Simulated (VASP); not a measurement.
# Li (Im-3m) in VASP: a series of runs

Aim: see how the results for Li move with the level of theory and the settings. Levels: BLYP+D3(BJ), r2SCAN+D3(BJ), r2SCAN. Tasks: single point.

Program: VASP 6.6.1. These are calculated values, not measurements. Logs are shortened: lines on timing, memory, paths and dates and some standing lists are left out, and cuts for length are marked.

**1. The cell of the first run**

The structure is cubic, space group Im-3m (No. 229). Conventional cell: a = 3.509 Å, b = 3.509 Å, c = 3.509 Å, α = 90.00°, β = 90.00°, γ = 90.00°. Li (site symmetry m-3m) has 14 Li at 3.04 to 3.51 Å within 4.0 Å.

**2. Single point, BLYP+D3(BJ)**

Contents of INCAR:

```
SYSTEM = Li
  AGGAC = 1.0
  AGGAX = 1.0
  ALDAC = 0.0
  ALDAX = 1.0
  ALGO = Normal
  EDIFF = 1E-7
  ENCUT = 520
  GGA = B5
  ISIF = 2
  ISMEAR = 1
  IVDW = 12
  LASPH = .TRUE.
  LCHARG = .FALSE.
  LREAL = .FALSE.
  LWAVE = .FALSE.
  NBANDS = 8
  NELM = 100
  PREC = Accurate
  SIGMA = 0.025
  VDW_A1 = 0.4298
  VDW_A2 = 4.2359
  VDW_S6 = 1.0
  VDW_S8 = 2.6996
```

Contents of KPOINTS:

```
k-points
0
G
  11 11 11
  0 0 0
```

Contents of POSCAR:

```
Li
1.0
   -1.7546500000      1.7546500000      1.7546500000
    1.7546500000     -1.7546500000      1.7546500000
    1.7546500000      1.7546500000     -1.7546500000
Li
1
Direct
    0.0000000000      0.0000000000      0.0000000000
```

Potentials or basis: VASP PAW PBE potentials, release 64 (Li_sv).

The run is started by

```bash
cat potpaw_PBE.64/Li_sv/POTCAR > POTCAR
mpirun -np 1 vasp_std > vasp.out
```

OUTCAR:

```text
SYSTEM = Li
   EDIFF = 1E-7
   ENCUT = 520
   GGA = B5
   ISIF = 2
   ISMEAR = 1
   IVDW = 12
   LASPH = .TRUE.
   LREAL = .FALSE.
   NELM = 100
   PREC = Accurate
 IVDW          = 12

 ion  position               nearest neighbor table
   1  0.000  0.000  0.000-

  LATTYP: Found a body centered cubic cell.
 ALAT       =     3.5093000000

  Lattice vectors:

 A1 = (  -1.7546500000,   1.7546500000,   1.7546500000)
 A2 = (   1.7546500000,  -1.7546500000,   1.7546500000)
 A3 = (   1.7546500000,   1.7546500000,  -1.7546500000)

Analysis of symmetry for initial positions (statically):
=====================================================================
 Subroutine PRICEL returns:
 Original cell was already a primitive cell.

 Routine SETGRP: Setting up the symmetry group for a
 body centered cubic supercell.

 Subroutine GETGRP returns: Found 48 space group operations
 (whereof 48 operations were pure point group operations)
 out of a pool of 48 trial point group operations.

The static configuration has the point symmetry O_h .

Analysis of symmetry for dynamics (positions and initial velocities):
=====================================================================
 Subroutine PRICEL returns:
 Original cell was already a primitive cell.

 Routine SETGRP: Setting up the symmetry group for a
 body centered cubic supercell.

 Subroutine GETGRP returns: Found 48 space group operations
 (whereof 48 operations were pure point group operations)
 out of a pool of 48 trial point group operations.

The dynamic configuration has the point symmetry O_h .

 Subroutine INISYM returns: Found 48 space group operations
 (whereof 48 operations are pure point group operations),
 and found     1 'primitive' translations

----------------------------------------------------------------------------------------

                                     Primitive cell

  volume of cell :      21.6088

  direct lattice vectors                    reciprocal lattice vectors
    -1.754650000  1.754650000  1.754650000     0.000000000  0.284957114  0.284957114
     1.754650000 -1.754650000  1.754650000     0.284957114  0.000000000  0.284957114
     1.754650000  1.754650000 -1.754650000     0.284957114  0.284957114  0.000000000

  length of vectors
     3.039142950  3.039142950  3.039142950     0.402990215  0.402990215  0.402990215

  position of ions in fractional coordinates (direct lattice)
     0.000000000  0.000000000  0.000000000

  ion indices of the primitive-cell ions
   primitive index   ion index
                 1           1

----------------------------------------------------------------------------------------

 KPOINTS: k-points

Automatic generation of k-mesh.
 Grid dimensions read from file:
 generate k-points for:   11   11   11

 Generating k-lattice:

  Cartesian coordinates                     Fractional coordinates (reciprocal lattice)
     0.000000000  0.025905192  0.025905192     0.090909091  0.000000000  0.000000000
     0.025905192  0.000000000  0.025905192     0.000000000  0.090909091  0.000000000
     0.025905192  0.025905192  0.000000000     0.000000000  0.000000000  0.090909091

  Length of vectors
     0.036635474  0.036635474  0.036635474

  Shift w.r.t. Gamma in fractional coordinates (k-lattice)
     0.000000000  0.000000000  0.000000000

 Subroutine IBZKPT returns following result:
 ===========================================

 Found     56 irreducible k-points:

 Following reciprocal coordinates:
            Coordinates               Weight
  0.000000  0.000000  0.000000      1.000000
  0.090909  0.000000  0.000000     12.000000
  0.181818  0.000000  0.000000     12.000000
  0.272727  0.000000  0.000000     12.000000
  0.363636  0.000000  0.000000     12.000000
  0.454545  0.000000  0.000000     12.000000
[... 16 lines left out ...]
  0.272727  0.181818  0.090909     48.000000
  0.363636  0.181818  0.090909     24.000000
 [... further k-points ...]
   k-points           NKPTS =     56   k-points in BZ     NKDIM =     56   number of bands    NBANDS=      8
   number of dos      NEDOS =    301   number of ions     NIONS =      1
   total plane-waves  NPLWV =  13824
   dimension x,y,z NGX =    24 NGY =   24 NGZ =   24
   dimension x,y,z NGXF=    48 NGYF=   48 NGZF=   48
   ions per type =               1
   NGX,Y,Z   is equivalent  to a cutoff of  13.13, 13.13, 13.13 a.u.
   NGXF,Y,Z  is equivalent  to a cutoff of  26.26, 26.26, 26.26 a.u.
 SYSTEM =  Li
   PREC   = accura    normal or accurate (medium, high low for compatibility)
   ISTART =      0    job   : 0-new  1-cont  2-samecut
   ICHARG =      2    charge: 1-file 2-atom 10-const
   ISPIN  =      1    spin polarized calculation?
   LNONCOLLINEAR =      F non collinear calculations
   LSORBIT =      F    spin-orbit coupling
   LASPH  =      T    aspherical Exc in radial PAW
   ENCUT  =  520.0 eV  38.22 Ry    6.18 a.u.   5.65  5.65  5.65*2*pi/ulx,y,z
   NELM   =    100;   NELMIN=  2; NELMDL= -5     # of ELM steps
   EDIFF  = 0.1E-06   stopping-criterion for ELM
   LREAL  =      F    real-space projection
   EDIFFG = 0.1E-05   stopping-criterion for IOM
   NSW    =      0    number of steps for IOM
   IBRION =     -1    ionic relax: 0-MD 1-quasi-New 2-CG
   NFREE  =      0    steps in history (QN), initial steepest desc. (CG)
   ISIF   =      2    stress and relaxation
   ISYM   =      2    0-nonsym 1-usesym 2-fastsym
   POTIM  = 0.5000    time-step for ionic-motion
   TEBEG  =    0.0;   TEEND  =   0.0 temperature during run
   PSTRESS=    0.0 pullay stress
   NELECT =       3.0000    total number of electrons
   NUPDOWN=      -1.0000    fix difference up-down
   EMIN   =  10.00;   EMAX   =-10.00  energy-range for DOS
   EFERMI =   0.00;   METHOD = LEGACY
   ISMEAR =     1;   SIGMA  =   0.03  broadening in eV -4-tet -1-fermi 0-gaus
   EFERMI_NEDOS =   21; number of points for ismear=-14 and -15
   IALGO  =     38    algorithm
   IMIX   =      4    mixing-type and parameters
     AMIX     =   0.40;   BMIX     =  1.00
     AMIX_MAG =   1.60;   BMIX_MAG =  1.00
  volume/ion in A,a.u.               =      21.61       145.82
  Fermi-wavevector in a.u.,A,eV,Ry     =   0.847692  1.601906  9.776898  0.718582
  Thomas-Fermi vector in A             =   1.963238
   LORBIT       =      0    0 simple, 1 ext, 2 COOP (PROOUT), +10 PAW based schemes
   GGA     = B5    functional components
   LHFCALC =     F    Hartree Fock is set to
   AEXX    =    0.0000 exact exchange contribution
   IVDW    =    12    specifies the selected vdW correction
   LEPSILON=     F    determine dielectric tensor
   LRPA    =     F    only Hartree local field effects (RPA)
 non-spin polarized calculation
 Methfessel and Paxton  Order N= 1 SIGMA  =   0.03
  energy-cutoff  :      520.00
  volume of cell :       21.61
 maximum number of plane-waves:       603
   NGX = 11   NGY = 11   NGZ = 11

 number of electron       2.9999991 magnetization

 Free energy of the ion-electron system (eV)
  ---------------------------------------------------
  ext. energy  EPLUGINS =         0.00000000
  ---------------------------------------------------
  free energy    TOTEN  =        -1.56608815 eV

  energy without entropy =       -1.56596823  energy(sigma->0) =       -1.56604817

 E-fermi :   0.8584     XC(G=0):  -6.4937

 val. band max:        0.8483497659   @ k =  -0.3636   0.4545   0.0909
 cond. band min:       0.8863605998   @ k =   0.4545   0.0000   0.0000
 fundamental gap:      0.0380108339
 Fermi energy:         0.8583542147

 k-point     1 :       0.0000    0.0000    0.0000
  band No.  band energies     occupation
      1     -46.4687      2.00000
      2      -2.5818      2.00000
      3      14.5072      0.00000
      4      14.5073      0.00000
      5      14.5073      0.00000
      6      19.5212      0.00000
      7      19.5212      0.00000
      8      19.5212      0.00000

 k-point     2 :       0.0909    0.0000    0.0000
  band No.  band energies     occupation
      1     -46.4676      2.00000
      2      -2.4297      2.00000
      3      13.5847      0.00000
      4      13.8781      0.00000
      5      14.2787      0.00000
      6      17.7985      0.00000
      7      18.0469      0.00000
      8      19.5120      0.00000

 k-point     3 :       0.1818    0.0000    0.0000
  band No.  band energies     occupation
      1     -46.4645      2.00000
      2      -1.9739      2.00000
      3      11.1712      0.00000
      4      12.7429      0.00000
      5      13.6788      0.00000
      6      16.4753      0.00000
      7      16.9021      0.00000
      8      19.3279      0.00000

 k-point     4 :       0.2727    0.0000    0.0000
  band No.  band energies     occupation
      1     -46.4605      2.00000
      2      -1.2184      2.00000
      3       8.4702      0.00000
      4      11.7328      0.00000
      5      12.9728      0.00000
      6      15.2782      0.00000
      7      16.7698      0.00000
      8      19.8873      0.00000

 k-point     5 :       0.3636    0.0000    0.0000
  band No.  band energies     occupation
      1     -46.4569      2.00000
      2      -0.1935      2.00000
      3       6.0495      0.00000
      4      11.0209      0.00000
      5      12.4064      0.00000
      6      14.4769      0.00000
      7      16.9204      0.00000
      8      20.9376      0.00000
[... 177 lines left out ...]
 k-point    22 :       0.1818    0.1818    0.0909
  band No.  band energies     occupation
      1     -46.4566      2.00000
      2      -0.0043      2.00000
      3       7.1589      0.00000
      4       8.3011      0.00000
      5      10.0962      0.00000
      6      18.8568      0.00000
      7      19.0493      0.00000
      8      22.1799      0.00000

 k-point    23 :       0.2727    0.1818    0.0909
  band No.  band energies     occupation
      1     -46.4545      2.00000
      2       1.1632     -0.00000
      3       5.2062      0.00000
      4       7.5199      0.00000
      5       9.7221      0.00000
      6      19.3013      0.00000
      7      19.8351      0.00000
      8      22.9813      0.00000

 k-point    24 :       0.3636    0.1818    0.0909
  band No.  band energies     occupation
      1     -46.4537      2.00000
      2       2.0638      0.00000
      3       3.9895      0.00000
      4       7.3045      0.00000
      5       9.5979      0.00000
      6      19.3735      0.00000
      7      20.2301      0.00000
      8      23.5166      0.00000

 [... further k-points ...]

------------------------ aborting loop because EDIFF is reached ----------------------------------------

 Edisp (eV)   -0.35754

 E8    (eV) :    -0.2580

  FORCE on cell =-STRESS in cart. coord.  units (eV):
  Direction    XX          YY          ZZ          XY          YZ          ZX
  --------------------------------------------------------------------------------------
  -------------------------------------------------------------------------------------
  Total      -0.47260    -0.47260    -0.47260     0.00000     0.00000    -0.00000
  in kB     -35.04097   -35.04097   -35.04097     0.00000     0.00000    -0.00000
  external pressure =      -35.04 kB  Pullay stress =        0.00 kB

 VOLUME and BASIS-vectors are now :
 -----------------------------------------------------------------------------
  energy-cutoff  :      520.00
  volume of cell :       21.61
      direct lattice vectors                 reciprocal lattice vectors
    -1.754650000  1.754650000  1.754650000     0.000000000  0.284957114  0.284957114
     1.754650000 -1.754650000  1.754650000     0.284957114  0.000000000  0.284957114
     1.754650000  1.754650000 -1.754650000     0.284957114  0.284957114  0.000000000

 POSITION                                       TOTAL-FORCE (eV/Angst)
 -----------------------------------------------------------------------------------
      0.00000      0.00000      0.00000         0.000000      0.000000      0.000000
 -----------------------------------------------------------------------------------
    total drift:                               -0.000000      0.000000     -0.000000

  FREE ENERGIE OF THE ION-ELECTRON SYSTEM (eV)
  ---------------------------------------------------
  free  energy   TOTEN  =        -1.9236300662 eV

  energy  without entropy=       -1.9235101455  energy(sigma->0) =       -1.92359009
```

Wall time 8.8 s (1 thread of Intel Xeon Platinum 8259CL at 2.50GHz (Skylake/Cascade Lake), shared host); peak memory 0.14 GiB.

Results:

* Free energy: -1.9236 eV
* Band gap on the k mesh: zero (an odd number of electrons rules out a gap without spin polarisation)
* Dispersion energy per atom: -0.358 eV

Caveat: the cutoff is under 1.25 times the usual one of these potentials, so pressure, stress and relaxed cells hold a basis-set (Pulay) error; three body term missing; the PAW data sets were made with another functional, which shifts forces and pressure a little.

**3. Single point, r2SCAN+D3(BJ)**

POSCAR is that of step 2.

Contents of INCAR.step1:

```
SYSTEM = Li
ALGO     = Normal         ! electronic algorithm
EDIFF    = 1E-4           ! SCF threshold, eV
ENCUT    = 520            ! plane-wave cutoff, eV
GGA      = PE             ! functional
ISMEAR   = -1             ! smearing method
LASPH    = .TRUE.         ! aspherical terms in the spheres
LCHARG   = .FALSE.        ! write CHGCAR
LREAL    = .FALSE.        ! projectors in reciprocal space
LWAVE    = .TRUE.         ! write WAVECAR
NBANDS   = 8              ! bands
NELM     = 100            ! most SCF steps
PREC     = Accurate       ! precision mode
SIGMA    = 0.025          ! smearing width, eV
```

Contents of INCAR.step2:

```
SYSTEM = Li
ALGO     = Normal         ! electronic algorithm
EDIFF    = 1E-7           ! SCF threshold, eV
ENCUT    = 520            ! plane-wave cutoff, eV
ISIF     = 2              ! what is computed and relaxed
ISMEAR   = -1             ! smearing method
ISTART   = 1            
IVDW     = 12             ! dispersion correction
LASPH    = .TRUE.         ! aspherical terms in the spheres
LCHARG   = .FALSE.        ! write CHGCAR
LMIXTAU  = .TRUE.       
LREAL    = .FALSE.        ! projectors in reciprocal space
LWAVE    = .FALSE.        ! write WAVECAR
METAGGA  = R2SCAN         ! meta-GGA
NBANDS   = 8              ! bands
NELM     = 100            ! most SCF steps
PREC     = Accurate       ! precision mode
SIGMA    = 0.025          ! smearing width, eV
VDW_A1   = 0.49484001   
VDW_A2   = 5.73083694   
VDW_S6   = 1.0          
VDW_S8   = 0.78981345
```

KPOINTS is that of step 2.

Potentials or basis: VASP PAW PBE potentials, release 64 (Li_sv).

The run is started by

```bash
cat potpaw_PBE.64/Li_sv/POTCAR > POTCAR
cp INCAR.step1 INCAR
mpirun -np 1 vasp_std > vasp.out
cp INCAR.step2 INCAR
mpirun -np 1 vasp_std > vasp.out
```

It took 52 s on 1 thread of Intel Xeon Platinum 8259CL at 2.50GHz (Skylake/Cascade Lake), shared host; peak memory 0.14 GiB.

Results (log left out):

| Quantity | Value |
| --- | --- |
| Free energy | -2.4596 eV |
| Band gap on the k mesh | zero (an odd number of electrons rules out a gap without spin polarisation) |
| Dispersion energy per atom | -0.075 eV |

Levels at points of the mesh, in eV from the Fermi level:
```
           k point  band 1  band 2  band 3  band 4  band 5  band 6
(0.00, 0.00, 0.00)  -48.24   -3.76   15.63   15.63   15.63   19.72
```

Caveat: the cutoff is under 1.25 times the usual one of these potentials, so pressure, stress and relaxed cells hold a basis-set (Pulay) error; three body term missing; the PAW data sets were made with another functional, which shifts forces and pressure a little.

(Part 1 of 2 ends here.)

The gap in the log of VASP goes by the Fermi energy; the results here count the filled bands.